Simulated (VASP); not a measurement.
Set up this calculation in VASP 6.6.1, as the native input.

| Item | Value |
| --- | --- |
| Task | single point |
| Functional | PBE |
| Potentials or basis | VASP PAW PBE potentials, release 64 (Zn, Cd, O) |
| Cutoff | 520 eV |
| k mesh | 12 × 12 × 6 |
| Occupations | gaussian, width 0.01 eV |
| Spin | no spin polarisation |
| Dipole correction | no |
| k mesh for the DOS | 18 × 18 × 9 |
| Occupations for the DOS | tetrahedron |
| Further INCAR settings | ALGO = Normal; EDIFF = 1e-06; NBANDS = 36 |

Crystal: Zn2CdO3.

```
Zn Cd O
1.0
     3.15400    0.00000    0.00000
    -1.57700    2.73145    0.00000
     0.00000    0.00000    7.81706
Zn Cd O
2 1 3
Direct
  0.33333 0.66667 0.34355
  0.66667 0.33333 0.65645
  0.00000 0.00000 0.00000
  0.33333 0.66667 0.80881
  0.66667 0.33333 0.19119
  0.00000 0.00000 0.50000
```

These files were run (other wordings do the same):

POSCAR

```
Zn2CdO3
1.0
    3.1540018767      0.0000000000      0.0000000000
   -1.5770009384      2.7314457488      0.0000000000
    0.0000000000      0.0000000000      7.8170583224
Zn Cd O
2 1 3
Direct
    0.3333333333      0.6666666667      0.3435473956
    0.6666666667      0.3333333333      0.6564526044
    0.0000000000      0.0000000000      0.0000000000
    0.3333333333      0.6666666667      0.8088098293
    0.6666666667      0.3333333333      0.1911901707
    0.0000000000      0.0000000000      0.5000000000
```

INCAR.step1

```
SYSTEM = Zn2CdO3
ALGO     = Normal         ! electronic algorithm
EDIFF    = 1E-6           ! SCF threshold, eV
ENCUT    = 520            ! plane-wave cutoff, eV
GGA      = PE             ! functional
GGA_COMPAT= .FALSE.      
ISIF     = 2              ! what is computed and relaxed
ISMEAR   = 0              ! smearing method
LASPH    = .TRUE.         ! aspherical terms in the spheres
LCHARG   = .TRUE.         ! write CHGCAR
LORBIT   = 11             ! projections on sites
LREAL    = .FALSE.        ! projectors in reciprocal space
LWAVE    = .FALSE.        ! write WAVECAR
NBANDS   = 36             ! bands
NEDOS    = 2001           ! points of the DOS
NELM     = 120            ! most SCF steps
PREC     = Accurate       ! precision mode
SIGMA    = 0.01           ! smearing width, eV
```

KPOINTS.step1

```
k-points
0
G
  12 12 6
  0 0 0
```

INCAR.step2

```
SYSTEM = Zn2CdO3
ALGO     = Normal         ! electronic algorithm
EDIFF    = 1E-6           ! SCF threshold, eV
ENCUT    = 520            ! plane-wave cutoff, eV
GGA      = PE             ! functional
GGA_COMPAT= .FALSE.      
ICHARG   = 11             ! starting density
ISIF     = 2              ! what is computed and relaxed
ISMEAR   = -5             ! smearing method
LASPH    = .TRUE.         ! aspherical terms in the spheres
LCHARG   = .FALSE.        ! write CHGCAR
LORBIT   = 11             ! projections on sites
LREAL    = .FALSE.        ! projectors in reciprocal space
LWAVE    = .FALSE.        ! write WAVECAR
NBANDS   = 36             ! bands
NEDOS    = 2001           ! points of the DOS
NELM     = 120            ! most SCF steps
PREC     = Accurate       ! precision mode
SIGMA    = 0.01           ! smearing width, eV
```

KPOINTS.step2

```
k-points
0
G
  18 18 9
  0 0 0
```

Potentials or basis: VASP PAW PBE potentials, release 64 (Zn, Cd, O).

Run with:

```sh
$ cat potpaw_PBE.64/Zn/POTCAR potpaw_PBE.64/Cd/POTCAR potpaw_PBE.64/O/POTCAR > POTCAR
$ cp INCAR.step1 INCAR
$ cp KPOINTS.step1 KPOINTS
$ mpirun -np 1 vasp_std > vasp.out
$ cp INCAR.step2 INCAR
$ cp KPOINTS.step2 KPOINTS
$ mpirun -np 1 vasp_std > vasp.out
```

It gave:

```json
{
  "Valence electrons inside the program's atomic spheres": "Zn 10.63; Cd 10.26; O 4.95, 4.96 (each value once)"
}
```

It took 8.5 min on 1 thread of Oxide Virtual Turin-like Processor (shared host), peak memory 0.62 GiB.
